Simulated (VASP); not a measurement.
# WSe2 (Cmcm) in VASP: notebook

WSe2 is run at these levels: PBE; tasks: single point.

Program: VASP 6.6.1. These are calculated values, not measurements. Logs are shortened: lines on timing, memory, paths and dates and some standing lists are left out, and cuts for length are marked.

## (1) The cell of the first run

The typed cell holds 12 atoms: a = 3.250 Å, b = 5.629 Å, c = 12.826 Å, α = 90.00°, β = 90.00°, γ = 90.00°.

## (2) Single point, PBE

INCAR reads:

```
  PREC = Accurate
  ENCUT = 500
  EDIFF = 1E-6
  ISMEAR = -1
  SIGMA = 0.01
  LREAL = F
  LASPH = T
  NELM = 120
  ALGO = Normal
  ISIF = 2
  LWAVE = F
  LCHARG = F
  GGA = PE
  NBANDS = 64
  GGA_COMPAT = F
```

KPOINTS reads:

```
regular mesh
0
Gamma
  5 3 1
```

POSCAR reads:

```
WSe2
1.0
    3.2499273820      0.0000000284      0.0000000000
   -0.0000000492      5.6290393467      0.0000000000
    0.0000000000      0.0000000000     12.8261208300
W Se
4 8
Direct
    0.0000000000      0.6665864911      0.7500000000
    0.5000000000      0.1665864911      0.7500000000
    0.0000000000      0.3334135089      0.2500000000
    0.5000000000      0.8334135089      0.2500000000
    0.0000000000      0.3332325166      0.8819060041
    0.5000000000      0.8332325166      0.8819060041
    0.0000000000      0.6667674834      0.3819060041
    0.5000000000      0.1667674834      0.3819060041
    0.0000000000      0.3332325166      0.6180939959
    0.5000000000      0.8332325166      0.6180939959
    0.0000000000      0.6667674834      0.1180939959
    0.5000000000      0.1667674834      0.1180939959
```

Potentials or basis: VASP PAW PBE potentials, release 64 (W_sv, Se).

Run with:

```sh
> cat potpaw_PBE.64/W_sv/POTCAR potpaw_PBE.64/Se/POTCAR > POTCAR
> mpirun -np 1 vasp_std > vasp.out
```

OUTCAR:

```text
PREC = Accurate
   ENCUT = 500
   EDIFF = 1E-6
   ISMEAR = -1
   LREAL = F
   LASPH = T
   NELM = 120
   ISIF = 2
   GGA = PE

 ion  position               nearest neighbor table
   1  0.000  0.667  0.750-   6 2.53  10 2.53   6 2.53  10 2.53   9 2.53   5 2.53   2 3.25   2 3.25
                             2 3.25   2 3.25
   2  0.500  0.167  0.750-   5 2.53   9 2.53   5 2.53   9 2.53   6 2.53  10 2.53   1 3.25   1 3.25
                             1 3.25   1 3.25
   3  0.000  0.333  0.250-   8 2.53  12 2.53   8 2.53  12 2.53  11 2.53   7 2.53   4 3.25   4 3.25
                             4 3.25   4 3.25
   4  0.500  0.833  0.250-   7 2.53  11 2.53   7 2.53  11 2.53   8 2.53  12 2.53   3 3.25   3 3.25
                             3 3.25   3 3.25
   5  0.000  0.333  0.882-   2 2.53   2 2.53   1 2.53
   6  0.500  0.833  0.882-   1 2.53   1 2.53   2 2.53
   7  0.000  0.667  0.382-   4 2.53   4 2.53   3 2.53
   8  0.500  0.167  0.382-   3 2.53   3 2.53   4 2.53
   9  0.000  0.333  0.618-   2 2.53   2 2.53   1 2.53
  10  0.500  0.833  0.618-   1 2.53   1 2.53   2 2.53
  11  0.000  0.667  0.118-   4 2.53   4 2.53   3 2.53
  12  0.500  0.167  0.118-   3 2.53   3 2.53   4 2.53

  LATTYP: Found a simple orthorhombic cell.
 ALAT       =     3.2499273820
 B/A-ratio  =     1.7320508076
 C/A-ratio  =     3.9465868995

  Lattice vectors:

 A1 = (   3.2499273820,   0.0000000284,   0.0000000000)
 A2 = (  -0.0000000492,   5.6290393467,   0.0000000000)
 A3 = (   0.0000000000,   0.0000000000,  12.8261208300)

Analysis of symmetry for initial positions (statically):
=====================================================================
 Subroutine PRICEL returns following result:

  LATTYP: Found a hexagonal cell.
 ALAT       =     3.2499273820
 C/A-ratio  =     3.9465868995

  Lattice vectors:

 A1 = (  -3.2499273820,  -0.0000000284,   0.0000000000)
 A2 = (   1.6249637156,  -2.8145196591,   0.0000000000)
 A3 = (   0.0000000000,   0.0000000000,  12.8261208300)

   2 primitive cells build up your supercell.

 Routine SETGRP: Setting up the symmetry group for a
 simple orthorhombic supercell.

 Subroutine GETGRP returns: Found  8 space group operations
 (whereof  4 operations were pure point group operations)
 out of a pool of  8 trial point group operations.

The static configuration has the point symmetry C_2h.
 The point group associated with its full space group is D_2h.

Analysis of symmetry for dynamics (positions and initial velocities):
=====================================================================
 Subroutine PRICEL returns following result:

  LATTYP: Found a hexagonal cell.
 ALAT       =     3.2499273820
 C/A-ratio  =     3.9465868995

  Lattice vectors:

 A1 = (  -3.2499273820,  -0.0000000284,   0.0000000000)
 A2 = (   1.6249637156,  -2.8145196591,   0.0000000000)
 A3 = (   0.0000000000,   0.0000000000,  12.8261208300)

   2 primitive cells build up your supercell.

 Routine SETGRP: Setting up the symmetry group for a
 simple orthorhombic supercell.

 Subroutine GETGRP returns: Found  8 space group operations
 (whereof  4 operations were pure point group operations)
 out of a pool of  8 trial point group operations.

The dynamic configuration has the point symmetry C_2h.
 The point group associated with its full space group is D_2h.

 Subroutine INISYM returns: Found  8 space group operations
 (whereof  4 operations are pure point group operations),
 and found     2 'primitive' translations

----------------------------------------------------------------------------------------

                                     Primitive cell

  volume of cell :     117.3203

  direct lattice vectors                    reciprocal lattice vectors
    -3.249927382 -0.000000028  0.000000000    -0.307699181 -0.177650209  0.000000000
     1.624963716 -2.814519659  0.000000000     0.000000003 -0.355300412  0.000000000
     0.000000000  0.000000000 12.826120830     0.000000000  0.000000000  0.077965896

  length of vectors
     3.249927382  3.249927382 12.826120830     0.355300412  0.355300412  0.077965896

  position of ions in fractional coordinates (direct lattice)
     0.333413509  0.666827018  0.750000000
     0.666586491  0.333172982  0.250000000
     0.666767483  0.333534967  0.881906004
     0.333232517  0.666465033  0.381906004
     0.666767483  0.333534967  0.618093996
     0.333232517  0.666465033  0.118093996

  ion indices of the primitive-cell ions
   primitive index   ion index
                 1           1
                 2           3
                 3           5
                 4           7
                 5           9
                 6          11

----------------------------------------------------------------------------------------

 KPOINTS: regular mesh

Automatic generation of k-mesh.
 Grid dimensions read from file:
 generate k-points for:    5    3    1

 Generating k-lattice:

  Cartesian coordinates                     Fractional coordinates (reciprocal lattice)
     0.061539837  0.000000001  0.000000000     0.200000000 -0.000000000  0.000000000
    -0.000000001  0.059216735  0.000000000     0.000000000  0.333333333  0.000000000
     0.000000000  0.000000000  0.077965896     0.000000000  0.000000000  1.000000000

  Length of vectors
     0.061539837  0.059216735  0.077965896

  Shift w.r.t. Gamma in fractional coordinates (k-lattice)
     0.000000000  0.000000000  0.000000000

 Subroutine IBZKPT returns following result:
 ===========================================

 Found      6 irreducible k-points:

 Following reciprocal coordinates:
            Coordinates               Weight
  0.000000  0.000000  0.000000      1.000000
  0.200000  0.000000  0.000000      2.000000
  0.400000  0.000000  0.000000      2.000000
  0.000000  0.333333  0.000000      2.000000
  0.200000  0.333333  0.000000      4.000000
  0.400000  0.333333  0.000000      4.000000
   k-points           NKPTS =      6   k-points in BZ     NKDIM =      6   number of bands    NBANDS=     64
   number of dos      NEDOS =    301   number of ions     NIONS =     12
   total plane-waves  NPLWV =  96768
   dimension x,y,z NGX =    24 NGY =   42 NGZ =   96
   dimension x,y,z NGXF=    48 NGYF=   84 NGZF=  192
   ions per type =               4   8
   NGX,Y,Z   is equivalent  to a cutoff of  12.28, 12.40, 12.44 a.u.
   NGXF,Y,Z  is equivalent  to a cutoff of  24.55, 24.81, 24.89 a.u.
 SYSTEM =  unknown system
   PREC   = accura    normal or accurate (medium, high low for compatibility)
   ISTART =      0    job   : 0-new  1-cont  2-samecut
   ICHARG =      2    charge: 1-file 2-atom 10-const
   ISPIN  =      1    spin polarized calculation?
   LNONCOLLINEAR =      F non collinear calculations
   LSORBIT =      F    spin-orbit coupling
   LASPH  =      T    aspherical Exc in radial PAW
   ENCUT  =  500.0 eV  36.75 Ry    6.06 a.u.   5.93 10.26 23.38*2*pi/ulx,y,z
   NELM   =    120;   NELMIN=  2; NELMDL= -5     # of ELM steps
   EDIFF  = 0.1E-05   stopping-criterion for ELM
   LREAL  =      F    real-space projection
   EDIFFG = 0.1E-04   stopping-criterion for IOM
   NSW    =      0    number of steps for IOM
   IBRION =     -1    ionic relax: 0-MD 1-quasi-New 2-CG
   NFREE  =      0    steps in history (QN), initial steepest desc. (CG)
   ISIF   =      2    stress and relaxation
   ISYM   =      2    0-nonsym 1-usesym 2-fastsym
   POTIM  = 0.5000    time-step for ionic-motion
   TEBEG  =    0.0;   TEEND  =   0.0 temperature during run
   PSTRESS=    0.0 pullay stress
   NELECT =     104.0000    total number of electrons
   NUPDOWN=      -1.0000    fix difference up-down
   EMIN   =  10.00;   EMAX   =-10.00  energy-range for DOS
   EFERMI =   0.00;   METHOD = LEGACY
   ISMEAR =    -1;   SIGMA  =   0.01  broadening in eV -4-tet -1-fermi 0-gaus
   EFERMI_NEDOS =   21; number of points for ismear=-14 and -15
   IALGO  =     38    algorithm
   IMIX   =      4    mixing-type and parameters
     AMIX     =   0.40;   BMIX     =  1.00
     AMIX_MAG =   1.60;   BMIX_MAG =  1.00
  volume/ion in A,a.u.               =      19.55       131.95
  Fermi-wavevector in a.u.,A,eV,Ry     =   1.248202  2.358760 21.197987  1.558008
  Thomas-Fermi vector in A             =   2.382299
   LORBIT       =      0    0 simple, 1 ext, 2 COOP (PROOUT), +10 PAW based schemes
   GGA     = PE    functional components
   LHFCALC =     F    Hartree Fock is set to
   AEXX    =    0.0000 exact exchange contribution
   IVDW    =     0    specifies the selected vdW correction
   LEPSILON=     F    determine dielectric tensor
   LRPA    =     F    only Hartree local field effects (RPA)
 non-spin polarized calculation
  energy-cutoff  :      500.00
  volume of cell :      234.64
 maximum number of plane-waves:      5990
 NGX is ok and might be reduce to    24

 number of electron     103.9999984 magnetization

 Free energy of the ion-electron system (eV)
  ---------------------------------------------------
  ext. energy  EPLUGINS =         0.00000000
  ---------------------------------------------------
  free energy    TOTEN  =       -85.91985342 eV

  energy without entropy =      -85.91985342  energy(sigma->0) =      -85.91985342

 E-fermi :   6.9405     XC(G=0): -10.9700

 val. band max:        6.6326391756   @ k =   0.0000   0.0000   0.0000
 cond. band min:       7.5590657393   @ k =   0.4000   0.0000   0.0000
 fundamental gap:      0.9264265636
 Fermi energy:         6.9404613196

 k-point     1 :       0.0000    0.0000    0.0000
  band No.  band energies     occupation
      1     -67.6173      2.00000
      2     -67.6173      2.00000
      3     -67.6050      2.00000
      4     -67.6050      2.00000
      5     -31.9848      2.00000
      6     -31.9848      2.00000
[... 391 lines left out ...]
     63      10.1014      0.00000
     64      10.4060      0.00000

------------------------ aborting loop because EDIFF is reached ----------------------------------------

  FORCE on cell =-STRESS in cart. coord.  units (eV):
  Direction    XX          YY          ZZ          XY          YZ          ZX
  --------------------------------------------------------------------------------------
  -------------------------------------------------------------------------------------
  Total        9.8591460      9.7893996      8.4639772      0.0000000      0.0000000      0.0000000
  in kB       67.3203881     66.8441445     57.7938732      0.0000000      0.0000000      0.0000000
  external PRESSURE =      63.9861353 kB  Pullay stress =       0.0000000 kB

 VOLUME and BASIS-vectors are now :
 -----------------------------------------------------------------------------
  energy-cutoff  :      500.00
  volume of cell :      234.64
      direct lattice vectors                 reciprocal lattice vectors
     3.249927382  0.000000028  0.000000000     0.307699183  0.000000003  0.000000000
    -0.000000049  5.629039347  0.000000000    -0.000000002  0.177650206  0.000000000
     0.000000000  0.000000000 12.826120830     0.000000000  0.000000000  0.077965896

 POSITION                                       TOTAL-FORCE (eV/Angst)
 -----------------------------------------------------------------------------------
     -0.00000      3.75224      9.61959        -0.000000      0.000342      0.000000
      1.62496      0.93772      9.61959        -0.000000      0.000342      0.000000
     -0.00000      1.87680      3.20653         0.000000     -0.000342      0.000000
      1.62496      4.69132      3.20653         0.000000     -0.000342      0.000000
     -0.00000      1.87578     11.31143         0.000000     -0.000252      0.067064
      1.62496      4.69030     11.31143         0.000000     -0.000252      0.067064
     -0.00000      3.75326      4.89837        -0.000000      0.000252      0.067064
      1.62496      0.93874      4.89837        -0.000000      0.000252      0.067064
     -0.00000      1.87578      7.92775         0.000000     -0.000252     -0.067064
      1.62496      4.69030      7.92775         0.000000     -0.000252     -0.067064
     -0.00000      3.75326      1.51469        -0.000000      0.000252     -0.067064
      1.62496      0.93874      1.51469        -0.000000      0.000252     -0.067064
 -----------------------------------------------------------------------------------
    total drift:                                0.000000      0.000000      0.000000

  FREE ENERGIE OF THE ION-ELECTRON SYSTEM (eV)
  ---------------------------------------------------
  free  energy   TOTEN  =       -85.9198534184 eV

  energy  without entropy=      -85.9198534184  energy(sigma->0) =      -85.91985342
```

Run time: 98 s. Hardware: 1 thread of Intel Xeon (Emerald Rapids), shared host; peak memory 0.32 GiB.

What came out:

```yaml
Free_energy: -85.9199 eV
Pressure: 6.4 GPa
Largest_force: 0.067 eV/Å
Band_gap_on_the_k_mesh: 0.93 eV
```

Forces in eV/Å, atoms in the order of the input:
```
W    0.000  0.000  0.000
W    0.000  0.000  0.000
W    0.000  0.000  0.000
W    0.000  0.000  0.000
Se   0.000  0.000  0.067
Se   0.000  0.000  0.067
Se   0.000  0.000  0.067
Se   0.000  0.000  0.067
Se   0.000  0.000 -0.067
Se   0.000  0.000 -0.067
Se   0.000  0.000 -0.067
Se   0.000  0.000 -0.067
```

Caveat: the k points lie up to 0.49 Å⁻¹ apart; spin-orbit coupling is left out, which moves the levels of the heavy elements; this functional lacks dispersion, which binds layers or chains, so the pressure and a relaxed spacing across them are unreliable. A k mesh can miss the band edges.

## (3) Single point, PBE

INCAR reads:

```
SYSTEM = WSe2
PREC     = Accurate       ! precision mode
ENCUT    = 500            ! plane-wave cutoff, eV
EDIFF    = 1E-6           ! SCF threshold, eV
ISMEAR   = -1             ! smearing method
SIGMA    = 0.01           ! smearing width, eV
LREAL    = .False.        ! projectors in reciprocal space
LASPH    = .True.         ! aspherical terms in the spheres
NELM     = 120            ! most SCF steps
ALGO     = Normal         ! electronic algorithm
ISIF     = 2              ! what is computed and relaxed
LWAVE    = .False.        ! write WAVECAR
LCHARG   = .False.        ! write CHGCAR
GGA      = PE             ! functional
NBANDS   = 64             ! bands
GGA_COMPAT= .False.
```

KPOINTS reads:

```
Automatic mesh
0
Gamma
  5 3 1
  0 0 0
```

POSCAR: that of step 2 with these lines changed.

```diff
@@ -2,4 +2,4 @@
 1.0
-    3.2499273820      0.0000000284      0.0000000000
-   -0.0000000492      5.6290393467      0.0000000000
+    3.2499273820      0.0000000280      0.0000000000
+   -0.0000000500      5.6290393467      0.0000000000
     0.0000000000      0.0000000000     12.8261208300
```

Potentials or basis: VASP PAW PBE potentials, release 64 (W_sv, Se).

Run with:

```sh
> cat potpaw_PBE.64/W_sv/POTCAR potpaw_PBE.64/Se/POTCAR > POTCAR
> mpirun -np 1 vasp_std > vasp.out
```

It took 90 s on 1 thread of Intel Xeon (Emerald Rapids), shared host; peak memory 0.32 GiB.

Results (log left out):

| Quantity | Value |
| --- | --- |
| Free energy | -85.9199 eV |
| Pressure | 6.4 GPa |
| Largest force | 0.067 eV/Å |
| Band gap on the k mesh | 0.93 eV |

Forces on the atoms (eV/Å):
```
W    0.000  0.000  0.000
W    0.000  0.000  0.000
W    0.000  0.000  0.000
W    0.000  0.000  0.000
Se   0.000  0.000  0.067
Se   0.000  0.000  0.067
Se   0.000  0.000  0.067
Se   0.000  0.000  0.067
Se   0.000  0.000 -0.067
Se   0.000  0.000 -0.067
Se   0.000  0.000 -0.067
Se   0.000  0.000 -0.067
```

Stress tensor (GPa, compression positive):
```
6.73 0.00 0.00
0.00 6.68 0.00
0.00 0.00 5.78
```

Levels at points of the mesh, in eV from the valence-band top:
| k point | band 49 | band 50 | band 51 | band 52 | band 53 | band 54 | band 55 | band 56 |
| --- | --- | --- | --- | --- | --- | --- | --- | --- |
| (0.00, 0.00, 0.00) | -1.24 | -1.00 | -0.92 | 0.00 | 2.33 | 2.35 | 2.37 | 2.77 |

Caveat: the k points lie up to 0.49 Å⁻¹ apart; spin-orbit coupling is left out, which moves the levels of the heavy elements; this functional lacks dispersion, which binds layers or chains, so the pressure and a relaxed spacing across them are unreliable. A k mesh can miss the band edges.
